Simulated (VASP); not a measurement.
# BaZrO3 (Pm-3m) in VASP: further runs, part 2 of 2

VASP 6.6.1. Earlier steps stand in the parts before.

**3. Single point, PBE**

This run uses another cell than the first one, of 13.62 Å³/atom.

File INCAR:

```
PREC = Accurate
ENCUT = 1340
EDIFF = 1E-6
ISMEAR = 0
SIGMA = 0.01
LREAL = F
LASPH = T
NELM = 120
ALGO = Normal
ISIF = 2
LWAVE = F
LCHARG = F
GGA = PE
NBANDS = 28
GGA_COMPAT = F
```

File KPOINTS:

```
Automatic mesh
0
Gamma
  6 6 6
```

File POSCAR:

```
BaZrO3
1.0
    4.0838219867      0.0000000000      0.0000000000
    0.0000000000      4.0838219867      0.0000000000
    0.0000000000      0.0000000000      4.0838219867
Ba Zr O
1 1 3
Direct
    0.0000000000      0.0000000000      0.0000000000
    0.5000000000      0.5000000000      0.5000000000
    0.0000000000      0.5000000000      0.5000000000
    0.5000000000      0.0000000000      0.5000000000
    0.5000000000      0.5000000000      0.0000000000
```

Potentials or basis: VASP PAW PBE potentials, release 64 (Ba_sv, Zr_sv, O_h).

Started as:

```sh
cat potpaw_PBE.64/Ba_sv/POTCAR potpaw_PBE.64/Zr_sv/POTCAR potpaw_PBE.64/O_h/POTCAR > POTCAR
mpirun -np 1 vasp_std > vasp.out
```

OUTCAR:

```text
PREC = Accurate
   ENCUT = 1340
   EDIFF = 1E-6
   ISMEAR = 0
   LREAL = F
   LASPH = T
   NELM = 120
   ISIF = 2
   GGA = PE

 ion  position               nearest neighbor table
   1  0.000  0.000  0.000-   3 2.89   4 2.89   5 2.89   3 2.89   4 2.89   3 2.89   5 2.89   3 2.89
                             4 2.89   5 2.89   4 2.89   5 2.89   2 3.54   2 3.54   2 3.54   2 3.54
   2  0.500  0.500  0.500-   3 2.04   4 2.04   5 2.04   5 2.04   4 2.04   3 2.04   1 3.54   1 3.54
                             1 3.54   1 3.54   1 3.54   1 3.54   1 3.54   1 3.54
   3  0.000  0.500  0.500-   2 2.04   2 2.04   1 2.89   1 2.89   1 2.89   1 2.89
   4  0.500  0.000  0.500-   2 2.04   2 2.04   1 2.89   1 2.89   1 2.89   1 2.89
   5  0.500  0.500  0.000-   2 2.04   2 2.04   1 2.89   1 2.89   1 2.89   1 2.89

  LATTYP: Found a simple cubic cell.
 ALAT       =     4.0838219867

  Lattice vectors:

 A1 = (   4.0838219867,   0.0000000000,   0.0000000000)
 A2 = (   0.0000000000,   4.0838219867,   0.0000000000)
 A3 = (   0.0000000000,   0.0000000000,   4.0838219867)

Analysis of symmetry for initial positions (statically):
=====================================================================
 Subroutine PRICEL returns:
 Original cell was already a primitive cell.

 Routine SETGRP: Setting up the symmetry group for a
 simple cubic supercell.

 Subroutine GETGRP returns: Found 48 space group operations
 (whereof 48 operations were pure point group operations)
 out of a pool of 48 trial point group operations.

The static configuration has the point symmetry O_h .

Analysis of symmetry for dynamics (positions and initial velocities):
=====================================================================
 Subroutine PRICEL returns:
 Original cell was already a primitive cell.

 Routine SETGRP: Setting up the symmetry group for a
 simple cubic supercell.

 Subroutine GETGRP returns: Found 48 space group operations
 (whereof 48 operations were pure point group operations)
 out of a pool of 48 trial point group operations.

The dynamic configuration has the point symmetry O_h .

 Subroutine INISYM returns: Found 48 space group operations
 (whereof 48 operations are pure point group operations),
 and found     1 'primitive' translations

----------------------------------------------------------------------------------------

                                     Primitive cell

  volume of cell :      68.1084

  direct lattice vectors                    reciprocal lattice vectors
     4.083821987  0.000000000  0.000000000     0.244868656  0.000000000  0.000000000
     0.000000000  4.083821987  0.000000000     0.000000000  0.244868656  0.000000000
     0.000000000  0.000000000  4.083821987     0.000000000  0.000000000  0.244868656

  length of vectors
     4.083821987  4.083821987  4.083821987     0.244868656  0.244868656  0.244868656

  position of ions in fractional coordinates (direct lattice)
     0.000000000  0.000000000  0.000000000
     0.500000000  0.500000000  0.500000000
     0.000000000  0.500000000  0.500000000
     0.500000000  0.000000000  0.500000000
     0.500000000  0.500000000  0.000000000

  ion indices of the primitive-cell ions
   primitive index   ion index
                 1           1
[... 29 lines left out ...]
 Found     20 irreducible k-points:

 Following reciprocal coordinates:
            Coordinates               Weight
  0.000000  0.000000  0.000000      1.000000
  0.166667  0.000000  0.000000      6.000000
  0.333333  0.000000  0.000000      6.000000
  0.500000  0.000000  0.000000      3.000000
  0.166667  0.166667  0.000000     12.000000
  0.333333  0.166667  0.000000     24.000000
[... 12 lines left out ...]
  0.500000  0.500000  0.333333      6.000000
  0.500000  0.500000  0.500000      1.000000
   k-points           NKPTS =     20   k-points in BZ     NKDIM =     20   number of bands    NBANDS=     28
   number of dos      NEDOS =    301   number of ions     NIONS =      5
   total plane-waves  NPLWV = 125000
   dimension x,y,z NGX =    50 NGY =   50 NGZ =   50
   dimension x,y,z NGXF=   100 NGYF=  100 NGZF=  100
   ions per type =               1   1   3
   NGX,Y,Z   is equivalent  to a cutoff of  20.35, 20.35, 20.35 a.u.
   NGXF,Y,Z  is equivalent  to a cutoff of  40.71, 40.71, 40.71 a.u.
 SYSTEM =  unknown system
   PREC   = accura    normal or accurate (medium, high low for compatibility)
   ISTART =      0    job   : 0-new  1-cont  2-samecut
   ICHARG =      2    charge: 1-file 2-atom 10-const
   ISPIN  =      1    spin polarized calculation?
   LNONCOLLINEAR =      F non collinear calculations
   LSORBIT =      F    spin-orbit coupling
   LASPH  =      T    aspherical Exc in radial PAW
   ENCUT  = 1340.0 eV  98.49 Ry    9.92 a.u.  12.19 12.19 12.19*2*pi/ulx,y,z
   NELM   =    120;   NELMIN=  2; NELMDL= -5     # of ELM steps
   EDIFF  = 0.1E-05   stopping-criterion for ELM
   LREAL  =      F    real-space projection
   EDIFFG = 0.1E-04   stopping-criterion for IOM
   NSW    =      0    number of steps for IOM
   IBRION =     -1    ionic relax: 0-MD 1-quasi-New 2-CG
   NFREE  =      0    steps in history (QN), initial steepest desc. (CG)
   ISIF   =      2    stress and relaxation
   ISYM   =      2    0-nonsym 1-usesym 2-fastsym
   POTIM  = 0.5000    time-step for ionic-motion
   TEBEG  =    0.0;   TEEND  =   0.0 temperature during run
   PSTRESS=    0.0 pullay stress
   NELECT =      40.0000    total number of electrons
   NUPDOWN=      -1.0000    fix difference up-down
   EMIN   =  10.00;   EMAX   =-10.00  energy-range for DOS
   EFERMI =   0.00;   METHOD = LEGACY
   ISMEAR =     0;   SIGMA  =   0.01  broadening in eV -4-tet -1-fermi 0-gaus
   EFERMI_NEDOS =   21; number of points for ismear=-14 and -15
   IALGO  =     38    algorithm
   IMIX   =      4    mixing-type and parameters
     AMIX     =   0.40;   BMIX     =  1.00
     AMIX_MAG =   1.60;   BMIX_MAG =  1.00
  volume/ion in A,a.u.               =      13.62        91.92
  Fermi-wavevector in a.u.,A,eV,Ry     =   1.370970  2.590758 25.572958  1.879559
  Thomas-Fermi vector in A             =   2.496709
   LORBIT       =      0    0 simple, 1 ext, 2 COOP (PROOUT), +10 PAW based schemes
   GGA     = PE    functional components
   LHFCALC =     F    Hartree Fock is set to
   AEXX    =    0.0000 exact exchange contribution
   IVDW    =     0    specifies the selected vdW correction
   LEPSILON=     F    determine dielectric tensor
   LRPA    =     F    only Hartree local field effects (RPA)
 non-spin polarized calculation
 Gauss-broadening in eV      SIGMA  =   0.01
  energy-cutoff  :     1340.00
  volume of cell :       68.11
 maximum number of plane-waves:      7660
 NGX is ok and might be reduce to    50
   NGX = 25   NGY = 25   NGZ = 25

 number of electron      40.0000003 magnetization

 Free energy of the ion-electron system (eV)
  ---------------------------------------------------
  ext. energy  EPLUGINS =         0.00000000
  ---------------------------------------------------
  free energy    TOTEN  =       -41.27886469 eV

  energy without entropy =      -41.27886469  energy(sigma->0) =      -41.27886469

 E-fermi :   4.8200     XC(G=0): -11.1739

 val. band max:        4.7011742556   @ k =   0.5000   0.5000   0.5000
 cond. band min:       8.0563244366   @ k =   0.0000   0.0000   0.0000
 fundamental gap:      3.3551501810
 Fermi energy:         4.8199560653

 k-point     1 :       0.0000    0.0000    0.0000
  band No.  band energies     occupation
      1     -41.8276      2.00000
      2     -20.3864      2.00000
      3     -20.1074      2.00000
      4     -20.1074      2.00000
      5     -20.1074      2.00000
      6     -11.7871      2.00000
[... 609 lines left out ...]
     27      14.3734      0.00000
     28      14.3734      0.00000

------------------------ aborting loop because EDIFF is reached ----------------------------------------

  FORCE on cell =-STRESS in cart. coord.  units (eV):
  Direction    XX          YY          ZZ          XY          YZ          ZX
  --------------------------------------------------------------------------------------
  -------------------------------------------------------------------------------------
  Total        8.8157318      8.8157318      8.8157318      0.0000000      0.0000000      0.0000000
  in kB      207.3807976    207.3807976    207.3807976      0.0000000      0.0000000      0.0000000
  external PRESSURE =     207.3807976 kB  Pullay stress =       0.0000000 kB

 VOLUME and BASIS-vectors are now :
 -----------------------------------------------------------------------------
  energy-cutoff  :     1340.00
  volume of cell :       68.11
      direct lattice vectors                 reciprocal lattice vectors
     4.083821987  0.000000000  0.000000000     0.244868656  0.000000000  0.000000000
     0.000000000  4.083821987  0.000000000     0.000000000  0.244868656  0.000000000
     0.000000000  0.000000000  4.083821987     0.000000000  0.000000000  0.244868656

 POSITION                                       TOTAL-FORCE (eV/Angst)
 -----------------------------------------------------------------------------------
      0.00000      0.00000      0.00000         0.000000      0.000000      0.000000
      2.04191      2.04191      2.04191         0.000000      0.000000      0.000000
      0.00000      2.04191      2.04191         0.000000      0.000000      0.000000
      2.04191      0.00000      2.04191         0.000000      0.000000      0.000000
      2.04191      2.04191      0.00000         0.000000      0.000000      0.000000
 -----------------------------------------------------------------------------------
    total drift:                                0.000000     -0.000000      0.000000

  FREE ENERGIE OF THE ION-ELECTRON SYSTEM (eV)
  ---------------------------------------------------
  free  energy   TOTEN  =       -41.2788646939 eV

  energy  without entropy=      -41.2788646939  energy(sigma->0) =      -41.27886469
```

Wall time 92 s (1 thread of AMD EPYC 9R45 (Zen 5), shared host); peak memory 0.41 GiB.

What came out:

```
Free energy            : -41.2789 eV
Pressure               : 20.7 GPa
Band gap on the k mesh : 3.36 eV (least direct gap 3.47 eV)
```

Levels at points of the mesh, in eV from the valence-band top:
```csv
k point,band 16,band 17,band 18,band 19,band 20,band 21,band 22,band 23,band 24,band 25
"(0.00, 0.00, 0.00)",-1.10,-1.10,-0.11,-0.11,-0.11,3.36,3.36,3.36,4.75,4.75
"(0.50, 0.00, 0.00)",-1.87,-1.84,-1.84,-0.30,-0.30,3.88,6.24,6.24,6.73,7.09
"(0.50, 0.50, 0.00)",-2.66,-0.91,-0.91,-0.56,-0.09,6.20,6.20,6.90,6.98,8.30
"(0.50, 0.50, 0.50)",-2.56,-2.56,0.00,0.00,0.00,6.30,6.30,6.30,7.70,7.70
```

Caveat: the cell stands under pressure; spin-orbit coupling is left out, which moves the levels of the heavy elements. A k mesh can miss the band edges.
